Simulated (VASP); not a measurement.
# CdSb2O4 (P-3m1) in VASP: single point with PBE

Aim: the single point of CdSb2O4 with PBE.

Program: VASP 6.6.1. These are calculated values, not measurements. Logs are shortened: lines on timing, memory, paths and dates and some standing lists are left out, and cuts for length are marked.

### 1 The cell of the first run

Symmetry: P-3m1, No. 164, trigonal system. The conventional cell has a = 3.382 Å, b = 3.382 Å, c = 12.037 Å, α = 90.00°, β = 90.00°, γ = 120.00°. Within 3.2 Å of Cd (site symmetry -3m) lie 6 O at 2.40 Å and 2 Sb at 3.13 Å. Within 2.9 Å of Sb (site symmetry 3m) lie 6 O at 2.22 to 2.62 Å. O (site symmetry 3m) has 3 Cd at 2.40 Å and 3 Sb at 2.62 Å and 1 O at 2.81 Å within 3.2 Å. O (site symmetry 3m) has 3 Sb at 2.22 Å and 1 O at 2.81 Å within 2.9 Å.

The cell was generated, and may not be a known phase.

### 2 Single point, PBE

Input file INCAR:

```
ALGO = Normal
EDIFF = 1E-6
ENCUT = 600
GGA = PE
GGA_COMPAT = F
ISIF = 2
ISMEAR = 0
LASPH = T
LCHARG = T
LELF = T
LREAL = F
LVHAR = T
LWAVE = F
NBANDS = 32
NELM = 120
PREC = Accurate
SIGMA = 0.15
```

Input file KPOINTS:

```
k-points
0
Gamma
  4 4 1
```

Input file POSCAR:

```
CdSb2O4
1.0
    3.3820771192      0.0000000000      0.0000000000
   -1.6910385596      2.9289647027      0.0000000000
    0.0000000000      0.0000000000     12.0365917233
Cd Sb O
1 2 4
Direct
    0.0000000000      0.0000000000      0.5000000000
    0.0000000000      0.0000000000      0.2395848701
    0.0000000000      0.0000000000      0.7604151299
    0.3333333333      0.6666666667      0.3846193296
    0.6666666667      0.3333333333      0.6153806704
    0.6666666667      0.3333333333      0.8485533461
    0.3333333333      0.6666666667      0.1514466539
```

Potentials or basis: VASP PAW PBE potentials, release 64 (Cd, Sb, O).

Launch:

```sh
> cat potpaw_PBE.64/Cd/POTCAR potpaw_PBE.64/Sb/POTCAR potpaw_PBE.64/O/POTCAR > POTCAR
> mpirun -np 1 vasp_std > vasp.out
```

OUTCAR:

```text
EDIFF = 1E-6
   ENCUT = 600
   GGA = PE
   ISIF = 2
   ISMEAR = 0
   LASPH = T
   LREAL = F
   NELM = 120
   PREC = Accurate

 ion  position               nearest neighbor table
   1  0.000  0.000  0.500-   4 2.40   5 2.40   4 2.40   5 2.40   5 2.40   4 2.40   2 3.13   3 3.13

   2  0.000  0.000  0.240-   7 2.22   7 2.22   7 2.22   4 2.62   4 2.62   4 2.62   1 3.13
   3  0.000  0.000  0.760-   6 2.22   6 2.22   6 2.22   5 2.62   5 2.62   5 2.62   1 3.13
   4  0.333  0.667  0.385-   1 2.40   1 2.40   1 2.40   2 2.62   2 2.62   2 2.62
   5  0.667  0.333  0.615-   1 2.40   1 2.40   1 2.40   3 2.62   3 2.62   3 2.62
   6  0.667  0.333  0.849-   3 2.22   3 2.22   3 2.22
   7  0.333  0.667  0.151-   2 2.22   2 2.22   2 2.22

  LATTYP: Found a hexagonal cell.
 ALAT       =     3.3820771192
 C/A-ratio  =     3.5589347313

  Lattice vectors:

 A1 = (   3.3820771192,   0.0000000000,   0.0000000000)
 A2 = (  -1.6910385596,   2.9289647027,   0.0000000000)
 A3 = (   0.0000000000,   0.0000000000,  12.0365917233)

Analysis of symmetry for initial positions (statically):
=====================================================================
 Subroutine PRICEL returns:
 Original cell was already a primitive cell.

 Routine SETGRP: Setting up the symmetry group for a
 hexagonal supercell.

 Subroutine GETGRP returns: Found 12 space group operations
 (whereof 12 operations were pure point group operations)
 out of a pool of 24 trial point group operations.

The static configuration has the point symmetry D_3d.

Analysis of symmetry for dynamics (positions and initial velocities):
=====================================================================
 Subroutine PRICEL returns:
 Original cell was already a primitive cell.

 Routine SETGRP: Setting up the symmetry group for a
 hexagonal supercell.

 Subroutine GETGRP returns: Found 12 space group operations
 (whereof 12 operations were pure point group operations)
 out of a pool of 24 trial point group operations.

The dynamic configuration has the point symmetry D_3d.

 Subroutine INISYM returns: Found 12 space group operations
 (whereof 12 operations are pure point group operations),
 and found     1 'primitive' translations

----------------------------------------------------------------------------------------

                                     Primitive cell

  volume of cell :     119.2343

  direct lattice vectors                    reciprocal lattice vectors
     3.382077119  0.000000000  0.000000000     0.295676286  0.170708783  0.000000000
    -1.691038560  2.928964703  0.000000000     0.000000000  0.341417566  0.000000000
     0.000000000  0.000000000 12.036591723     0.000000000  0.000000000  0.083079997

  length of vectors
     3.382077119  3.382077119 12.036591723     0.341417566  0.341417566  0.083079997

  position of ions in fractional coordinates (direct lattice)
     0.000000000  0.000000000  0.500000000
     0.000000000  0.000000000  0.239584870
     0.000000000  0.000000000  0.760415130
     0.333333333  0.666666667  0.384619330
     0.666666667  0.333333333  0.615380670
     0.666666667  0.333333333  0.848553346
     0.333333333  0.666666667  0.151446654

  ion indices of the primitive-cell ions
   primitive index   ion index
                 1           1
                 2           2
                 3           3
                 4           4
                 5           5
                 6           6
                 7           7

----------------------------------------------------------------------------------------

 KPOINTS: k-points

Automatic generation of k-mesh.
 Grid dimensions read from file:
 generate k-points for:    4    4    1

 Generating k-lattice:

  Cartesian coordinates                     Fractional coordinates (reciprocal lattice)
     0.073919071  0.042677196  0.000000000     0.250000000  0.000000000  0.000000000
     0.000000000  0.085354392  0.000000000     0.000000000  0.250000000  0.000000000
     0.000000000  0.000000000  0.083079997     0.000000000  0.000000000  1.000000000

  Length of vectors
     0.085354392  0.085354392  0.083079997

  Shift w.r.t. Gamma in fractional coordinates (k-lattice)
     0.000000000  0.000000000  0.000000000

 Subroutine IBZKPT returns following result:
 ===========================================

 Found      4 irreducible k-points:

 Following reciprocal coordinates:
            Coordinates               Weight
  0.000000  0.000000  0.000000      1.000000
  0.250000  0.000000  0.000000      6.000000
  0.500000  0.000000  0.000000      3.000000
  0.250000  0.250000  0.000000      6.000000
   k-points           NKPTS =      4   k-points in BZ     NKDIM =      4   number of bands    NBANDS=     32
   number of dos      NEDOS =    301   number of ions     NIONS =      7
   total plane-waves  NPLWV =  75264
   dimension x,y,z NGX =    28 NGY =   28 NGZ =   96
   dimension x,y,z NGXF=    56 NGYF=   56 NGZF=  192
   ions per type =               1   2   4
   NGX,Y,Z   is equivalent  to a cutoff of  13.76, 13.76, 13.26 a.u.
   NGXF,Y,Z  is equivalent  to a cutoff of  27.53, 27.53, 26.52 a.u.
 SYSTEM =  unknown system
   PREC   = accura    normal or accurate (medium, high low for compatibility)
   ISTART =      0    job   : 0-new  1-cont  2-samecut
   ICHARG =      2    charge: 1-file 2-atom 10-const
   ISPIN  =      1    spin polarized calculation?
   LNONCOLLINEAR =      F non collinear calculations
   LSORBIT =      F    spin-orbit coupling
   LASPH  =      T    aspherical Exc in radial PAW
   ENCUT  =  600.0 eV  44.10 Ry    6.64 a.u.   6.75  6.75 24.04*2*pi/ulx,y,z
   NELM   =    120;   NELMIN=  2; NELMDL= -5     # of ELM steps
   EDIFF  = 0.1E-05   stopping-criterion for ELM
   LREAL  =      F    real-space projection
   EDIFFG = 0.1E-04   stopping-criterion for IOM
   NSW    =      0    number of steps for IOM
   IBRION =     -1    ionic relax: 0-MD 1-quasi-New 2-CG
   NFREE  =      0    steps in history (QN), initial steepest desc. (CG)
   ISIF   =      2    stress and relaxation
   ISYM   =      2    0-nonsym 1-usesym 2-fastsym
   POTIM  = 0.5000    time-step for ionic-motion
   TEBEG  =    0.0;   TEEND  =   0.0 temperature during run
   PSTRESS=    0.0 pullay stress
   NELECT =      46.0000    total number of electrons
   NUPDOWN=      -1.0000    fix difference up-down
   EMIN   =  10.00;   EMAX   =-10.00  energy-range for DOS
   EFERMI =   0.00;   METHOD = LEGACY
   ISMEAR =     0;   SIGMA  =   0.15  broadening in eV -4-tet -1-fermi 0-gaus
   EFERMI_NEDOS =   21; number of points for ismear=-14 and -15
   IALGO  =     38    algorithm
   IMIX   =      4    mixing-type and parameters
     AMIX     =   0.40;   BMIX     =  1.00
     AMIX_MAG =   1.60;   BMIX_MAG =  1.00
  volume/ion in A,a.u.               =      17.03       114.95
  Fermi-wavevector in a.u.,A,eV,Ry     =   1.191773  2.252125 19.324682  1.420324
  Thomas-Fermi vector in A             =   2.327827
   LORBIT       =      0    0 simple, 1 ext, 2 COOP (PROOUT), +10 PAW based schemes
   GGA     = PE    functional components
   LHFCALC =     F    Hartree Fock is set to
   AEXX    =    0.0000 exact exchange contribution
   IVDW    =     0    specifies the selected vdW correction
   LEPSILON=     F    determine dielectric tensor
   LRPA    =     F    only Hartree local field effects (RPA)
 non-spin polarized calculation
 Gauss-broadening in eV      SIGMA  =   0.15
  energy-cutoff  :      600.00
  volume of cell :      119.23
 maximum number of plane-waves:      3986
 NGX is ok and might be reduce to    28

 number of electron      46.0000006 magnetization

 Free energy of the ion-electron system (eV)
  ---------------------------------------------------
  ext. energy  EPLUGINS =         0.00000000
  ---------------------------------------------------
  free energy    TOTEN  =       -34.07362791 eV

  energy without entropy =      -34.07070854  energy(sigma->0) =      -34.07216822

 E-fermi :   3.9097     XC(G=0):  -9.6581

 val. band max:        3.6517633869   @ k =   0.2500   0.2500   0.0000
 cond. band min:       4.0892942536   @ k =   0.0000   0.0000   0.0000
 fundamental gap:      0.4375308666
 Fermi energy:         3.9097038342

 k-point     1 :       0.0000    0.0000    0.0000
  band No.  band energies     occupation
      1     -15.0738      2.00000
      2     -15.0526      2.00000
      3     -13.3555      2.00000
      4     -13.0370      2.00000
      5      -5.1261      2.00000
      6      -4.8063      2.00000
      7      -3.4599      2.00000
      8      -3.4599      2.00000
      9      -3.3482      2.00000
     10      -3.0527      2.00000
     11      -3.0527      2.00000
     12       0.2601      2.00000
     13       0.5986      2.00000
     14       0.5986      2.00000
     15       0.6038      2.00000
     16       0.6038      2.00000
     17       1.6981      2.00000
     18       1.9052      2.00000
     19       2.2770      2.00000
     20       2.2916      2.00000
     21       2.2916      2.00000
     22       2.8624      2.00000
     23       2.8624      2.00000
     24       4.0893      0.09042
     25       5.2859      0.00000
     26       8.5176      0.00000
     27       8.9348      0.00000
     28       8.9348      0.00000
     29       8.9454      0.00000
     30       8.9454      0.00000
     31      11.0900      0.00000
     32      11.3419      0.00000

 k-point     2 :       0.2500    0.0000    0.0000
  band No.  band energies     occupation
      1     -14.6786      2.00000
      2     -14.6640      2.00000
      3     -13.0986      2.00000
      4     -12.9185      2.00000
      5      -5.1740      2.00000
      6      -5.1145      2.00000
      7      -3.4495      2.00000
      8      -3.3203      2.00000
      9      -3.2345      2.00000
     10      -3.1053      2.00000
     11      -3.0220      2.00000
     12      -1.0155      2.00000
     13      -0.7256      2.00000
     14      -0.0947      2.00000
     15       0.0867      2.00000
     16       0.1176      2.00000
     17       0.8411      2.00000
     18       1.5166      2.00000
     19       2.0047      2.00000
     20       2.2535      2.00000
     21       2.6980      2.00000
     22       2.9970      2.00000
     23       3.4742      1.99996
     24       5.9557      0.00000
     25       6.1502      0.00000
     26       6.3593      0.00000
     27       7.1422      0.00000
     28       8.7111      0.00000
     29       9.0937      0.00000
     30       9.1117      0.00000
     31      11.6394      0.00000
     32      12.1112      0.00000

 k-point     3 :       0.5000    0.0000    0.0000
  band No.  band energies     occupation
      1     -14.2171      2.00000
      2     -14.2149      2.00000
      3     -12.8394      2.00000
      4     -12.7743      2.00000
      5      -5.6198      2.00000
      6      -5.5327      2.00000
      7      -3.6404      2.00000
      8      -3.3693      2.00000
      9      -3.3671      2.00000
     10      -2.9760      2.00000
     11      -2.7625      2.00000
     12      -1.2900      2.00000
     13      -0.8260      2.00000
     14      -0.6129      2.00000
     15      -0.4881      2.00000
     16      -0.3781      2.00000
     17      -0.3214      2.00000
     18       1.6474      2.00000
     19       1.7288      2.00000
     20       2.3312      2.00000
     21       2.6255      2.00000
     22       2.8055      2.00000
     23       3.4526      1.99998
     24       4.6214      0.00000
     25       5.0551      0.00000
     26       7.7714      0.00000
     27       8.0189      0.00000
     28       9.0528      0.00000
     29       9.1544      0.00000
     30       9.4775      0.00000
     31      10.7476      0.00000
     32      12.6589      0.00000

 k-point     4 :       0.2500    0.2500    0.0000
  band No.  band energies     occupation
      1     -14.2257      2.00000
      2     -14.2205      2.00000
      3     -12.8231      2.00000
      4     -12.7957      2.00000
      5      -5.3926      2.00000
      6      -5.3184      2.00000
      7      -3.3842      2.00000
      8      -3.3828      2.00000
      9      -3.2537      2.00000
     10      -3.1821      2.00000
     11      -2.9508      2.00000
     12      -1.5682      2.00000
     13      -1.5188      2.00000
     14      -0.6611      2.00000
     15      -0.5745      2.00000
     16      -0.5454      2.00000
     17       0.0542      2.00000
     18       1.2945      2.00000
     19       1.4249      2.00000
     20       2.1617      2.00000
     21       2.5597      2.00000
     22       3.3888      2.00000
     23       3.6518      1.98498
     24       5.7246      0.00000
     25       5.9084      0.00000
     26       7.3020      0.00000
     27       7.9053      0.00000
     28       8.1831      0.00000
     29       8.7171      0.00000
     30       9.6410      0.00000
     31      11.3673      0.00000
     32      12.8293      0.00000

------------------------ aborting loop because EDIFF is reached ----------------------------------------

  FORCE on cell =-STRESS in cart. coord.  units (eV):
  Direction    XX          YY          ZZ          XY          YZ          ZX
  --------------------------------------------------------------------------------------
  -------------------------------------------------------------------------------------
  Total        0.0454086      0.0454086     -0.1004156      0.0000000      0.0000000      0.0000000
  in kB        0.6101657      0.6101657     -1.3493058      0.0000000      0.0000000      0.0000000
  external PRESSURE =      -0.0429914 kB  Pullay stress =       0.0000000 kB

 VOLUME and BASIS-vectors are now :
 -----------------------------------------------------------------------------
  energy-cutoff  :      600.00
  volume of cell :      119.23
      direct lattice vectors                 reciprocal lattice vectors
     3.382077119  0.000000000  0.000000000     0.295676286  0.170708783  0.000000000
    -1.691038560  2.928964703  0.000000000     0.000000000  0.341417566  0.000000000
     0.000000000  0.000000000 12.036591723     0.000000000  0.000000000  0.083079997

 POSITION                                       TOTAL-FORCE (eV/Angst)
 -----------------------------------------------------------------------------------
      0.00000      0.00000      6.01830        -0.000000     -0.000000      0.000000
      0.00000      0.00000      2.88379        -0.000000      0.000000     -0.029442
      0.00000      0.00000      9.15281        -0.000000     -0.000000      0.029442
     -0.00000      1.95264      4.62951        -0.000000      0.000000     -0.088806
      1.69104      0.97632      7.40709         0.000000     -0.000000      0.088806
      1.69104      0.97632     10.21369         0.000000      0.000000     -0.046969
     -0.00000      1.95264      1.82290         0.000000     -0.000000      0.046969
 -----------------------------------------------------------------------------------
    total drift:                                0.000000     -0.000000      0.000000

  FREE ENERGIE OF THE ION-ELECTRON SYSTEM (eV)
  ---------------------------------------------------
  free  energy   TOTEN  =       -34.0736279112 eV

  energy  without entropy=      -34.0707085377  energy(sigma->0) =      -34.07216822
```

Run time: 44 s. Hardware: 1 thread of Intel Xeon (Emerald Rapids), shared host; peak memory 0.26 GiB.

What came out:

```
Free energy            : -34.0736 eV
Pressure               : 0.0 GPa
Largest force          : 0.089 eV/Å
Band gap on the k mesh : 0.44 eV (least direct gap 1.17 eV)
```

Forces in eV/Å, atoms in the order of the input:
```
Cd   0.000  0.000  0.000
Sb   0.000  0.000 -0.029
Sb   0.000  0.000  0.029
O    0.000  0.000 -0.089
O    0.000  0.000  0.089
O    0.000  0.000 -0.047
O    0.000  0.000  0.047
```

Stress tensor (GPa, compression positive):
```
 0.06  0.00  0.00
 0.00  0.06  0.00
 0.00  0.00 -0.13
```

Caveat: the k points lie up to 0.54 Å⁻¹ apart; semilocal functionals underestimate gaps, and a narrow one can read as zero; spin-orbit coupling is left out, which moves the levels of the heavy elements. A k mesh can miss the band edges.
